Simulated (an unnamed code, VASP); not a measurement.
**SiSO in VASP and in the unnamed code**

File POSCAR:

```
SiSO
1.0
    3.0812003183      0.0000000000      0.0000000000
   -1.5406001592      2.5413311903      0.0000000000
    0.0000000000      0.0000000000     28.7492293624
Si O S
1 1 1
Direct
    0.2288712421      0.4577424842      0.3187846452
    0.5466222256      0.0932444513      0.3486740009
    0.8911731989      0.7823463978      0.2716969625
```

File INCAR.step1:

```
PREC = Accurate ; ENCUT = 520
EDIFF = 1E-5 ; ISMEAR = 0
SIGMA = 0.01 ; LREAL = F
LASPH = T ; NELM = 120
ALGO = Normal ; ISIF = 2
LWAVE = T ; LDIPOL = T
IDIPOL = 3 ; DIPOL = 0.5 0.5 0.313
GGA = PE ; NBANDS = 15
GGA_COMPAT = F ; NELMDL = -8
KPAR = 4
```

File INCAR.step2:

```
PREC = Accurate ; ENCUT = 520
EDIFF = 1E-6 ; ISMEAR = 0
SIGMA = 0.01 ; LREAL = F
LASPH = T ; NELM = 120
ALGO = Normal ; ISIF = 2
LWAVE = F ; LCHARG = T
LDIPOL = T ; IDIPOL = 3
DIPOL = 0.5 0.5 0.313 ; GGA = PE
LHFCALC = T ; HFSCREEN = 0.2079
PRECFOCK = Normal ; LVHAR = T
LVACPOTAV = T ; ISTART = 1
NBANDS = 15 ; GGA_COMPAT = F
KPAR = 4
```

KPOINTS

```
Automatic mesh
0
Gamma
  9 9 1
```

Input for the unnamed code:

```yaml
crystal:
  lattice:
    - [3.0812003183, 0.0, 0.0]
    - [-1.5406001592, 2.5413311903, 0.0]
    - [0.0, 0.0, 28.7492293624]
  atoms:
    - { symbol: Si, position: [0.2288712421, 0.4577424842, 0.3187846452] }
    - { symbol: O, position: [0.5466222256, 0.0932444513, 0.3486740009] }
    - { symbol: S, position: [0.8911731989, 0.7823463978, 0.2716969625] }
  periodic: [true, true, false]
kpoints:
  mp_grid: { grid: [9, 9, 1] }
  band_path:
    path:
      - [0.0, 0.0, 0.0]
      - [0.5, 0.0, 0.0]
      - [0.3333333333, 0.3333333333, 0.0]
      - [0.0, 0.5, 0.0]
    npoints: 1
hamiltonian:
  xc: hse06
scf:
  occupations: { method: fixed }
  n_extra_bands: 4
output:
  forces: true
  stress: true
  eigenvalues: true
  write_density: true
  write_potential: true
  elf: true
  volumetric_format: npy
```

Change from the starting cell: uniaxial_x strain +5.0%.

Alike in both runs: task single point; functional HSE06; k mesh 9 × 9 × 1; no spin polarisation.

```csv
,VASP,unnamed code
version,VASP 6.6.1,unnamed code
potentials or method,"VASP PAW PBE potentials, release 64 (Si, O, S)","plane waves, PAW"
plane-wave cutoff (eV),520,420
occupations,"gaussian, width 0.01 eV",fixed
valence electrons in the cell,16,16
```

|  | VASP | unnamed code | unnamed code less VASP |
| --- | --- | --- | --- |
| gap on the k mesh at the Fermi level (eV) | 2.18 | 2.20 | +0.016 |
| rms of the force components (eV/Å) | 0.081 | 0.075 | -0.0061 |

Atom by atom the forces differ by 0.036 eV/Å (rms over components). The unnamed code's warnings: stress exchange threshold loose, stress scf threshold loose, xc potential rough in thin density.

Run times:

|  | VASP | unnamed code |
| --- | --- | --- |
| wall time | not given | 5.2 min |
| run on | 4 cores (one MPI rank each) | 4 threads |
| processor | AMD EPYC 7R13 (Zen 3) | AMD EPYC (Zen 3) |
| launch command | `mpirun -np 4 vasp_std > vasp.out` | `dft run input.yaml --threads 4 --pin off --max-ram 5529MiB --backend cpu --events-out ev --progress --plain --runs-dir out` |

Each time is that of a single run on a host shared with other jobs, which can slow it. A time includes anything else that the run computed. The unnamed code was a development build.
